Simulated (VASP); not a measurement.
# C in VASP: notebook

Runs on C. Level: PBE. Tasks: single point.

All numbers are computed with VASP 6.6.1; they aren't measurements. Logs are shortened: lines on timing, memory, paths and dates and some standing lists are left out, and cuts for length are marked.

### 1 The cell of the first run

The cell holds a slab with vacuum, 2 atoms: a = 2.283 Å, b = 2.283 Å, c = 28.000 Å, α = 90.00°, β = 90.00°, γ = 120.00°.

### 2 Single point, PBE

Contents of INCAR:

```
SYSTEM = C
ALGO = Normal ; DIPOL = 0.5 0.5 0.500
EDIFF = 1E-6 ; ENCUT = 520
GGA = PE ; GGA_COMPAT = .FALSE.
IDIPOL = 3 ; ISIF = 2
ISMEAR = 0 ; LASPH = .TRUE.
LCHARG = .TRUE. ; LDIPOL = .TRUE.
LELF = .TRUE. ; LREAL = .FALSE.
LVACPOTAV = .TRUE. ; LVHAR = .TRUE.
LWAVE = .FALSE. ; NBANDS = 11
NELM = 120 ; NELMDL = -8
PREC = Accurate ; SIGMA = 0.1
```

Contents of KPOINTS:

```
k-points
0
G
  21 21 1
  0 0 0
```

Contents of POSCAR:

```
C
1.0
    2.2830000000      0.0000000000      0.0000000000
   -1.1415000000      1.9771359968      0.0000000000
    0.0000000000      0.0000000000     28.0000000000
C
2
Direct
    0.3333333333      0.6666666667      0.5076607143
    0.6666666667      0.3333333333      0.4923392857
```

Potentials or basis: VASP PAW PBE potentials, release 64 (C).

The run is started by

```console
$ cat potpaw_PBE.64/C/POTCAR > POTCAR
$ mpirun -np 1 vasp_std > vasp.out
```

OUTCAR:

```text
SYSTEM = C
   EDIFF = 1E-6
   ENCUT = 520
   GGA = PE
   ISIF = 2
   ISMEAR = 0
   LASPH = .TRUE.
   LREAL = .FALSE.
   NELM = 120
   NELMDL = -8
   PREC = Accurate

 ion  position               nearest neighbor table
   1  0.333  0.667  0.508-   2 1.39   2 1.39   2 1.39
   2  0.667  0.333  0.492-   1 1.39   1 1.39   1 1.39

  LATTYP: Found a hexagonal cell.
 ALAT       =     2.2830000000
 C/A-ratio  =    12.2645641700

  Lattice vectors:

 A1 = (   2.2830000000,   0.0000000000,   0.0000000000)
 A2 = (  -1.1415000000,   1.9771359968,   0.0000000000)
 A3 = (   0.0000000000,   0.0000000000,  28.0000000000)

Analysis of symmetry for initial positions (statically):
=====================================================================
 Subroutine PRICEL returns:
 Original cell was already a primitive cell.

 Routine SETGRP: Setting up the symmetry group for a
 hexagonal supercell.

 Subroutine GETGRP returns: Found 12 space group operations
 (whereof 12 operations were pure point group operations)
 out of a pool of 24 trial point group operations.

The static configuration has the point symmetry D_3d.

Analysis of symmetry for dynamics (positions and initial velocities):
=====================================================================
 Subroutine PRICEL returns:
 Original cell was already a primitive cell.

 Routine SETGRP: Setting up the symmetry group for a
 hexagonal supercell.

 Subroutine GETGRP returns: Found 12 space group operations
 (whereof 12 operations were pure point group operations)
 out of a pool of 24 trial point group operations.

The dynamic configuration has the point symmetry D_3d.

 Subroutine INISYM returns: Found 12 space group operations
 (whereof 12 operations are pure point group operations),
 and found     1 'primitive' translations

----------------------------------------------------------------------------------------

                                     Primitive cell

  volume of cell :     126.3864

  direct lattice vectors                    reciprocal lattice vectors
     2.283000000  0.000000000  0.000000000     0.438020149  0.252891051  0.000000000
    -1.141500000  1.977135997  0.000000000     0.000000000  0.505782102  0.000000000
     0.000000000  0.000000000 28.000000000     0.000000000  0.000000000  0.035714286

  length of vectors
     2.283000000  2.283000000 28.000000000     0.505782102  0.505782102  0.035714286

  position of ions in fractional coordinates (direct lattice)
     0.333333333  0.666666667  0.507660714
     0.666666667  0.333333333  0.492339286

  ion indices of the primitive-cell ions
   primitive index   ion index
                 1           1
                 2           2

----------------------------------------------------------------------------------------

 KPOINTS: k-points

Automatic generation of k-mesh.
 Grid dimensions read from file:
 generate k-points for:   21   21    1

 Generating k-lattice:

  Cartesian coordinates                     Fractional coordinates (reciprocal lattice)
     0.020858102  0.012042431  0.000000000     0.047619048 -0.000000000  0.000000000
     0.000000000  0.024084862  0.000000000     0.000000000  0.047619048  0.000000000
     0.000000000  0.000000000  0.035714286     0.000000000  0.000000000  1.000000000

  Length of vectors
     0.024084862  0.024084862  0.035714286

  Shift w.r.t. Gamma in fractional coordinates (k-lattice)
     0.000000000  0.000000000  0.000000000

 Subroutine IBZKPT returns following result:
 ===========================================

 Found     48 irreducible k-points:

 Following reciprocal coordinates:
            Coordinates               Weight
  0.000000  0.000000  0.000000      1.000000
  0.047619  0.000000  0.000000      6.000000
  0.095238  0.000000  0.000000      6.000000
  0.142857 -0.000000  0.000000      6.000000
  0.190476  0.000000  0.000000      6.000000
  0.238095  0.000000  0.000000      6.000000
[... 16 lines left out ...]
  0.142857  0.095238  0.000000     12.000000
  0.190476  0.095238  0.000000     12.000000
 [... further k-points ...]
   k-points           NKPTS =     48   k-points in BZ     NKDIM =     48   number of bands    NBANDS=     11
   number of dos      NEDOS =    301   number of ions     NIONS =      2
   total plane-waves  NPLWV =  68040
   dimension x,y,z NGX =    18 NGY =   18 NGZ =  210
   dimension x,y,z NGXF=    36 NGYF=   36 NGZF=  420
   ions per type =               2
   NGX,Y,Z   is equivalent  to a cutoff of  13.11, 13.11, 12.47 a.u.
   NGXF,Y,Z  is equivalent  to a cutoff of  26.21, 26.21, 24.94 a.u.
 SYSTEM =  C
   PREC   = accura    normal or accurate (medium, high low for compatibility)
   ISTART =      0    job   : 0-new  1-cont  2-samecut
   ICHARG =      2    charge: 1-file 2-atom 10-const
   ISPIN  =      1    spin polarized calculation?
   LNONCOLLINEAR =      F non collinear calculations
   LSORBIT =      F    spin-orbit coupling
   LASPH  =      T    aspherical Exc in radial PAW
   ENCUT  =  520.0 eV  38.22 Ry    6.18 a.u.   4.24  4.24 52.06*2*pi/ulx,y,z
   NELM   =    120;   NELMIN=  2; NELMDL= -8     # of ELM steps
   EDIFF  = 0.1E-05   stopping-criterion for ELM
   LREAL  =      F    real-space projection
   EDIFFG = 0.1E-04   stopping-criterion for IOM
   NSW    =      0    number of steps for IOM
   IBRION =     -1    ionic relax: 0-MD 1-quasi-New 2-CG
   NFREE  =      0    steps in history (QN), initial steepest desc. (CG)
   ISIF   =      2    stress and relaxation
   ISYM   =      2    0-nonsym 1-usesym 2-fastsym
   POTIM  = 0.5000    time-step for ionic-motion
   TEBEG  =    0.0;   TEEND  =   0.0 temperature during run
   PSTRESS=    0.0 pullay stress
   NELECT =       8.0000    total number of electrons
   NUPDOWN=      -1.0000    fix difference up-down
   EMIN   =  10.00;   EMAX   =-10.00  energy-range for DOS
   EFERMI =   0.00;   METHOD = LEGACY
   ISMEAR =     0;   SIGMA  =   0.10  broadening in eV -4-tet -1-fermi 0-gaus
   EFERMI_NEDOS =   21; number of points for ismear=-14 and -15
   IALGO  =     38    algorithm
   IMIX   =      4    mixing-type and parameters
     AMIX     =   0.40;   BMIX     =  1.00
     AMIX_MAG =   1.60;   BMIX_MAG =  1.00
  volume/ion in A,a.u.               =      63.19       426.45
  Fermi-wavevector in a.u.,A,eV,Ry     =   0.652436  1.232925  5.791631  0.425673
  Thomas-Fermi vector in A             =   1.722356
   LORBIT       =      0    0 simple, 1 ext, 2 COOP (PROOUT), +10 PAW based schemes
   GGA     = PE    functional components
   LHFCALC =     F    Hartree Fock is set to
   AEXX    =    0.0000 exact exchange contribution
   IVDW    =     0    specifies the selected vdW correction
   LEPSILON=     F    determine dielectric tensor
   LRPA    =     F    only Hartree local field effects (RPA)
 non-spin polarized calculation
 Gauss-broadening in eV      SIGMA  =   0.10
  energy-cutoff  :      520.00
  volume of cell :      126.39
 maximum number of plane-waves:      3483
 NGX is ok and might be reduce to    18

 number of electron       7.9999998 magnetization

 dipolmoment           0.000000      0.000000     -0.000000 electrons x Angstroem

 Free energy of the ion-electron system (eV)
  ---------------------------------------------------
  ext. energy  EPLUGINS =         0.00000000
  ---------------------------------------------------
  free energy    TOTEN  =       -16.08641198 eV

  energy without entropy =      -16.08590025  energy(sigma->0) =      -16.08615611

 E-fermi :  -2.6801     XC(G=0):  -1.7105

 val. band max:       -2.6800818908   @ k =   0.3333   0.3333   0.0000
 cond. band min:      -2.6800818878   @ k =   0.3333   0.3333   0.0000
 fundamental gap:      0.0000000030
 Fermi energy:        -2.6800818896

 k-point     1 :       0.0000    0.0000    0.0000
  band No.  band energies     occupation
      1     -23.3567      2.00000
      2     -11.2834      2.00000
      3      -3.3798      2.00000
      4      -3.3798      2.00000
      5      -1.1859      0.00000
      6       0.9193      0.00000
      7       1.1252      0.00000
      8       1.5222      0.00000
      9       1.6273      0.00000
     10       2.5550      0.00000
     11       2.5658      0.00000

 k-point     2 :       0.0476    0.0000    0.0000
  band No.  band energies     occupation
      1     -23.2934      2.00000
      2     -11.2135      2.00000
      3      -3.6561      2.00000
      4      -3.5334      2.00000
      5      -1.1182      0.00000
      6       1.0065      0.00000
      7       1.2121      0.00000
      8       1.6095      0.00000
      9       1.7113      0.00000
     10       2.6365      0.00000
     11       2.6529      0.00000

 k-point     3 :       0.0952    0.0000    0.0000
  band No.  band energies     occupation
      1     -23.1036      2.00000
      2     -11.0054      2.00000
      3      -4.4233      2.00000
      4      -3.9479      2.00000
      5      -0.9187      0.00000
      6       1.2671      0.00000
      7       1.4726      0.00000
      8       1.8707      0.00000
      9       1.9627      0.00000
     10       2.8797      0.00000
     11       2.9136      0.00000
[... 267 lines left out ...]
 k-point    23 :       0.1429    0.0952    0.0000
  band No.  band energies     occupation
      1     -22.1580      2.00000
      2     -10.0408      2.00000
      3      -6.9879      2.00000
      4      -5.8670      2.00000
      5      -0.0382      0.00000
      6       2.5621      0.00000
      7       2.7707      0.00000
      8       3.1740      0.00000
      9       3.1883      0.00000
     10       4.0460      0.00000
     11       4.2121      0.00000

 k-point    24 :       0.1905    0.0952    0.0000
  band No.  band energies     occupation
      1     -21.5938      2.00000
      2      -9.6899      2.00000
      3      -8.0609      2.00000
      4      -6.5687      2.00000
      5       0.3423      0.00000
      6       3.3341      0.00000
      7       3.5389      0.00000
      8       3.8724      0.00000
      9       3.9551      0.00000
     10       4.6859      0.00000
     11       4.9879      0.00000

 [... further k-points ...]

------------------------ aborting loop because EDIFF is reached ----------------------------------------

  FORCE on cell =-STRESS in cart. coord.  units (eV):
  Direction    XX          YY          ZZ          XY          YZ          ZX
  --------------------------------------------------------------------------------------
  -------------------------------------------------------------------------------------
  Total       10.6368785     10.6368785     -3.0792344      0.0000000      0.0000000     -0.0000000
  in kB      134.8417235    134.8417235    -39.0348795      0.0000000      0.0000000     -0.0000000
  external PRESSURE =      76.8828558 kB  Pullay stress =       0.0000000 kB

 VOLUME and BASIS-vectors are now :
 -----------------------------------------------------------------------------
  energy-cutoff  :      520.00
  volume of cell :      126.39
      direct lattice vectors                 reciprocal lattice vectors
     2.283000000  0.000000000  0.000000000     0.438020149  0.252891051  0.000000000
    -1.141500000  1.977135997  0.000000000     0.000000000  0.505782102  0.000000000
     0.000000000  0.000000000 28.000000000     0.000000000  0.000000000  0.035714286

 POSITION                                       TOTAL-FORCE (eV/Angst)
 -----------------------------------------------------------------------------------
     -0.00000      1.31809     14.21450        -0.000000      0.000000     -7.145954
      1.14150      0.65905     13.78550         0.000000     -0.000000      7.145954
 -----------------------------------------------------------------------------------
    total drift:                                0.000000      0.000000     -0.000000

  FREE ENERGIE OF THE ION-ELECTRON SYSTEM (eV)
  ---------------------------------------------------
  free  energy   TOTEN  =       -16.0864119826 eV

  energy  without entropy=      -16.0859002460  energy(sigma->0) =      -16.08615611

 vacuum level on the upper side and lower side of the slab         1.174         1.174
```

It took 85 s on 1 thread of Intel Xeon (Emerald Rapids), shared host; peak memory 0.25 GiB.

Results:

| Item | Value |
| --- | --- |
| Free energy | -16.0864 eV |
| Largest force | 7.146 eV/Å |
| Band gap on the k mesh | zero (filled and empty bands touch) |

Forces on the atoms (eV/Å):
```
C    0.000  0.000 -7.146
C    0.000  0.000  7.146
```

(Part 1 of 2 ends here.)

The gap in the log of VASP goes by the Fermi energy; the results here count the filled bands.